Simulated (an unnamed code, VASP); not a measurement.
## Two plane-wave programs on Cu

File INCAR:

```
SYSTEM = Cu
PREC = Accurate ; ENCUT = 520
EDIFF = 1E-6 ; ISMEAR = 0
SIGMA = 0.15 ; LREAL = .False.
LASPH = .True. ; NELM = 100
ALGO = Fast ; ISIF = 2
LWAVE = .False. ; LCHARG = .False.
NBANDS = 12
```

File KPOINTS:

```
regular mesh
0
Gamma
  24 24 24
  0 0 0
```

The input POSCAR:

```
Cu
1.0
   -1.4498389376      1.4498389376      1.4038790433
    1.4498389376     -1.4498389376      1.4038790433
    1.4498389376      1.4498389376     -1.4038790433
Cu
1
Direct
    0.0000000000      0.0000000000      0.0000000000
```

Input for the unnamed code:

```yaml
crystal:
  lattice:
    - [-1.4498389376, 1.4498389376, 1.4038790433]
    - [1.4498389376, -1.4498389376, 1.4038790433]
    - [1.4498389376, 1.4498389376, -1.4038790433]
  atoms:
    - { symbol: Cu, position: [0.0, 0.0, 0.0] }
basis:
  ecutwfc: 520.0
kpoints:
  mp_grid: { grid: [24, 24, 24] }
hamiltonian:
  xc: lda
  pseudopotentials: { kind: paw, paw: { folder: soft_1 } }
scf:
  occupations: { method: gaussian, width: 0.15 }
output:
  forces: true
  stress: true
  eigenvalues: true
```

Alike in both runs: task single point; functional LDA; k mesh 24 × 24 × 24; occupations gaussian, width 0.15 eV; no spin polarisation.

|  | VASP | unnamed code |
| --- | --- | --- |
| version | VASP 6.6.1 | unnamed code |
| potentials or method | VASP PAW LDA potentials, release 64 (Cu) | scalar-relativistic, plane waves, PAW |
| plane-wave cutoff (eV) | 520 | 520 |
| valence electrons in the cell | 11 | 19 |

VASP gave:

| Property | Result |
| --- | --- |
| gap on the k mesh at the Fermi level (eV) | none |
| pressure (GPa) | -10.9 |
| traceless stress, the component that is largest in VASP (GPa) | -0.21 |

Problem. Estimate the unnamed code's values.

Solution. gap on the k mesh at the Fermi level (eV): none; pressure (GPa): -11.9; traceless stress, the component that is largest in VASP (GPa): -0.19.

The unnamed code warns that its potentials were made for another functional, while VASP's fit it. LDA's correlation is that of Perdew and Zunger in VASP and of Perdew and Wang (1992) in the unnamed code. A gap of «none» marks a metal or a gap that the smearing closes. VASP's potentials hold 11 valence electrons a cell and the unnamed code's 19, so a difference there can come from the potentials and not from the codes.

How long it took:

|  | unnamed code | VASP |
| --- | --- | --- |
| wall time | 4.2 s | not given |
| run on | 1 thread | 1 core |
| processor | AMD EPYC 9R45 (Zen 5) | Intel Xeon 6975P-C (Granite Rapids) |
| launch command | `dft run input.yaml --threads 1 --pin off --max-ram 2048MiB --backend cpu --events-out ev --progress --plain --runs-dir out` | `mpirun -np 1 vasp_std > vasp.out` |

Each run was timed once on a shared host, so it is rough. A time includes anything else that the run computed. The unnamed code was a development build.
